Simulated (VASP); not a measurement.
# Si (I4_1/amd) in VASP: relaxation of cell and atoms with PBE

Aim: the relaxation of cell and atoms of Si with PBE.

Everything below comes from runs of VASP 6.6.1. Logs are shortened: lines on timing, memory, paths and dates and some standing lists are left out, and cuts for length are marked.

## Step 1: The cell of the first run

Symmetry: I4_1/amd, No. 141, tetragonal system. The conventional cell has a = 3.777 Å, b = 3.777 Å, c = 5.235 Å, α = 90.00°, β = 90.00°, γ = 90.00°. Within 3.0 Å of Si (site symmetry -4m2) lie 4 Si at 2.30 Å.

## Step 2: Relaxation of cell and atoms, PBE

Input file INCAR:

```
SYSTEM = Si
  ALGO = Normal
  EDIFF = 1E-7
  EDIFFG = -0.01
  ENCUT = 500
  GGA = PE
  GGA_COMPAT = .False.
  IBRION = 2
  ISIF = 3
  ISMEAR = 0
  LASPH = .True.
  LCHARG = .False.
  LREAL = .False.
  LWAVE = .False.
  NELM = 120
  NELMIN = 4
  NSW = 80
  PREC = Accurate
  SIGMA = 0.01
```

Input file KPOINTS:

```
k-points
0
Gamma
  6 6 6
  0 0 0
```

Input file POSCAR:

```
Si
1.0
    0.0000000000      2.6706167329      2.6177349785
    2.6706167329      0.0000000000      2.6177349785
    2.6706167329      2.6706167329      0.0000000000
Si
2
Direct
    0.0000000000      0.0000000000      0.0000000000
    0.2500000000      0.2500000000      0.2500000000
```

Potentials or basis: VASP PAW PBE potentials, release 64 (Si).

Command:

```bash
cat potpaw_PBE.64/Si/POTCAR > POTCAR
mpirun -np 1 vasp_std > vasp.out
```

OUTCAR:

```text
SYSTEM = Si
   EDIFF = 1E-7
   EDIFFG = -0.01
   ENCUT = 500
   GGA = PE
   IBRION = 2
   ISIF = 3
   ISMEAR = 0
   LASPH = .True.
   LREAL = .False.
   NELM = 120
   NELMIN = 4
   NSW = 80
   PREC = Accurate

 ion  position               nearest neighbor table
   1  0.000  0.000  0.000-   2 2.30   2 2.30   2 2.30   2 2.30
   2  0.250  0.250  0.250-   1 2.30   1 2.30   1 2.30   1 2.30

  LATTYP: Found a body centered tetragonal cell.
 ALAT       =     3.7768224036
 C/A-ratio  =     1.3862102576

  Lattice vectors:

 A1 = (   0.0000000000,  -2.6706167329,  -2.6177349785)
 A2 = (   0.0000000000,   2.6706167329,  -2.6177349785)
 A3 = (   2.6706167329,   0.0000000000,   2.6177349785)

Analysis of symmetry for initial positions (statically):
=====================================================================
 Subroutine PRICEL returns:
 Original cell was already a primitive cell.

 Routine SETGRP: Setting up the symmetry group for a
 body centered tetragonal supercell.

 Subroutine GETGRP returns: Found 16 space group operations
 (whereof  8 operations were pure point group operations)
 out of a pool of 16 trial point group operations.

The static configuration has the point symmetry D_2d.
 The point group associated with its full space group is D_4h.

Analysis of symmetry for dynamics (positions and initial velocities):
=====================================================================
 Subroutine PRICEL returns:
 Original cell was already a primitive cell.

 Routine SETGRP: Setting up the symmetry group for a
 body centered tetragonal supercell.

 Subroutine GETGRP returns: Found 16 space group operations
 (whereof  8 operations were pure point group operations)
 out of a pool of 16 trial point group operations.

The dynamic configuration has the point symmetry D_2d.
 The point group associated with its full space group is D_4h.

 Subroutine INISYM returns: Found 16 space group operations
 (whereof  8 operations are pure point group operations),
 and found     1 'primitive' translations

----------------------------------------------------------------------------------------

                                     Primitive cell

  volume of cell :      37.3404

  direct lattice vectors                    reciprocal lattice vectors
[... 93 lines left out ...]
   ISIF   =      3    stress and relaxation
   ISYM   =      2    0-nonsym 1-usesym 2-fastsym
   POTIM  = 0.5000    time-step for ionic-motion
   TEBEG  =    0.0;   TEEND  =   0.0 temperature during run
   PSTRESS=    0.0 pullay stress
   NELECT =       8.0000    total number of electrons
   NUPDOWN=      -1.0000    fix difference up-down
   EMIN   =  10.00;   EMAX   =-10.00  energy-range for DOS
   EFERMI =   0.00;   METHOD = LEGACY
   ISMEAR =     0;   SIGMA  =   0.01  broadening in eV -4-tet -1-fermi 0-gaus
   EFERMI_NEDOS =   21; number of points for ismear=-14 and -15
   IALGO  =     38    algorithm
   IMIX   =      4    mixing-type and parameters
     AMIX     =   0.40;   BMIX     =  1.00
     AMIX_MAG =   1.60;   BMIX_MAG =  1.00
  volume/ion in A,a.u.               =      18.67       125.99
  Fermi-wavevector in a.u.,A,eV,Ry     =   0.979592  1.851160 13.056157  0.959600
  Thomas-Fermi vector in A             =   2.110457
   LORBIT       =      0    0 simple, 1 ext, 2 COOP (PROOUT), +10 PAW based schemes
   GGA     = PE    functional components
   LHFCALC =     F    Hartree Fock is set to
   AEXX    =    0.0000 exact exchange contribution
   IVDW    =     0    specifies the selected vdW correction
   LEPSILON=     F    determine dielectric tensor
   LRPA    =     F    only Hartree local field effects (RPA)
 conjugate gradient relaxation of ions
 non-spin polarized calculation
 Gauss-broadening in eV      SIGMA  =   0.01
  energy-cutoff  :      500.00
  volume of cell :       37.34
 maximum number of plane-waves:       966
   NGX = 13   NGY = 13   NGZ = 13

--------------------------------------- Ionic step        1  -------------------------------------------

 number of electron       8.0000000 magnetization

 Free energy of the ion-electron system (eV)
  ---------------------------------------------------
  ext. energy  EPLUGINS =         0.00000000
  ---------------------------------------------------
  free energy    TOTEN  =       -10.72125659 eV

  energy without entropy =      -10.72125659  energy(sigma->0) =      -10.72125659

------------------------ aborting loop because EDIFF is reached ----------------------------------------

  FORCE on cell =-STRESS in cart. coord.  units (eV):
  Direction    XX          YY          ZZ          XY          YZ          ZX
  --------------------------------------------------------------------------------------
  -------------------------------------------------------------------------------------
  Total        2.1625618      2.1625618      2.5871156      0.0000000      0.0000000      0.0000000
  in kB       92.7898162     92.7898162    111.0062973      0.0000000      0.0000000      0.0000000
  external PRESSURE =      98.8619766 kB  Pullay stress =       0.0000000 kB
[... 275 lines left out ...]
--------------------------------------- Ionic step        9  -------------------------------------------

 number of electron       8.0000000 magnetization

 Free energy of the ion-electron system (eV)
  ---------------------------------------------------
  ext. energy  EPLUGINS =         0.00000000
  ---------------------------------------------------
  free energy    TOTEN  =       -10.82601358 eV

  energy without entropy =      -10.82601358  energy(sigma->0) =      -10.82601358

 E-fermi :   5.7240     XC(G=0):  -9.3203

 val. band max:        5.6191598275   @ k =   0.0000   0.0000   0.0000
 cond. band min:       6.3676041266   @ k =   0.5000   0.5000   0.0000
 fundamental gap:      0.7484442990
 Fermi energy:         5.7240456456

 k-point     1 :       0.0000    0.0000    0.0000
  band No.  band energies     occupation
      1      -6.1939      2.00000
      2       5.6184      2.00000
      3       5.6184      2.00000
      4       5.6192      2.00000
      5       8.1717      0.00000
      6       8.1722      0.00000
      7       8.1722      0.00000
      8       8.7470      0.00000
[... 243 lines left out ...]
 k-point    24 :       0.5000   -0.0000    0.3333
  band No.  band energies     occupation
      1      -3.1851      2.00000
      2      -0.8984      2.00000
      3       2.0694      2.00000
      4       3.1169      2.00000
      5       6.7129      0.00000
      6       8.3390      0.00000
      7      12.9815      0.00000
      8      12.9929      0.00000

 [... further k-points ...]
[... 5 lines left out ...]
  --------------------------------------------------------------------------------------
  -------------------------------------------------------------------------------------
  Total        0.0003808      0.0003808      0.0032566      0.0000000      0.0000000      0.0000000
  in kB        0.0149134      0.0149134      0.1275387      0.0000000      0.0000000      0.0000000
  external PRESSURE =       0.0524552 kB  Pullay stress =       0.0000000 kB
[... 17 lines left out ...]
  FREE ENERGIE OF THE ION-ELECTRON SYSTEM (eV)
  ---------------------------------------------------
  free  energy   TOTEN  =       -10.8260135769 eV

  energy  without entropy=      -10.8260135769  energy(sigma->0) =      -10.82601358

 reached required accuracy - stopping structural energy minimisation
```

It took 40 s on 1 thread of AMD EPYC (Zen 3), shared host; peak memory 0.12 GiB.

Results:

| Quantity | Value |
| --- | --- |
| Free energy | -10.8260 eV |
| Relaxed volume | 20.46 Å³/atom |
| Relaxed cell | a = 3.868 Å, b = 3.868 Å, c = 3.868 Å, α = 60.00°, β = 60.00°, γ = 60.00° |
| Space group after relaxing (to 0.1 Å) | Fd-3m (No. 227) |
| Energy gained by relaxing | 52.4 meV/atom |
| Ionic steps | 9 |
| Pressure after relaxing | 0.0 GPa |
| Band gap on the k mesh | 0.75 eV (least direct gap 2.55 eV) |

The path:
| step | energy change (eV) | largest force (eV/Å) | pressure (GPa) | volume (Å³) |
| --- | --- | --- | --- | --- |
| 1 | 0.0000 | 0.0000 | 9.89 | 37.34 |
| 2 | -0.0496 | 0.0000 | -5.42 | 43.92 |
| 3 | -0.1031 | 0.0000 | -0.09 | 40.95 |
| 4 | -0.1030 | 0.0000 | 0.07 | 40.88 |
| 5 | -0.1044 | 0.0000 | 0.09 | 40.87 |
| 6 | -0.1047 | 0.0000 | 0.11 | 40.86 |
| 7 | -0.1047 | 0.0000 | 0.11 | 40.86 |
| 8 | -0.1047 | 0.0000 | -0.08 | 40.95 |
| 9 | -0.1048 | 0.0000 | 0.01 | 40.91 |

Final structure:
```
Si
1.0
     0.00000    2.73497    2.73465
     2.73497    0.00000    2.73465
     2.73497    2.73497    0.00000
Si
2
Cartesian
  0.0000 0.0000 0.0000
  1.3675 1.3675 1.3673
```

Levels at points of the mesh, in eV from the valence-band top:
| k point | band 2 | band 3 | band 4 | band 5 | band 6 | band 7 |
| --- | --- | --- | --- | --- | --- | --- |
| (0.00, 0.00, 0.00) | 0.00 | 0.00 | 0.00 | 2.55 | 2.55 | 2.55 |
| (0.50, 0.00, 0.00) | -6.87 | -1.18 | -1.18 | 1.46 | 3.34 | 3.35 |
| (0.50, 0.50, 0.00) | -7.75 | -2.80 | -2.80 | 0.75 | 0.75 | 9.93 |
| (0.50, 0.00, 0.50) | -7.75 | -2.79 | -2.79 | 0.75 | 0.75 | 9.93 |

A k mesh can miss the band edges.
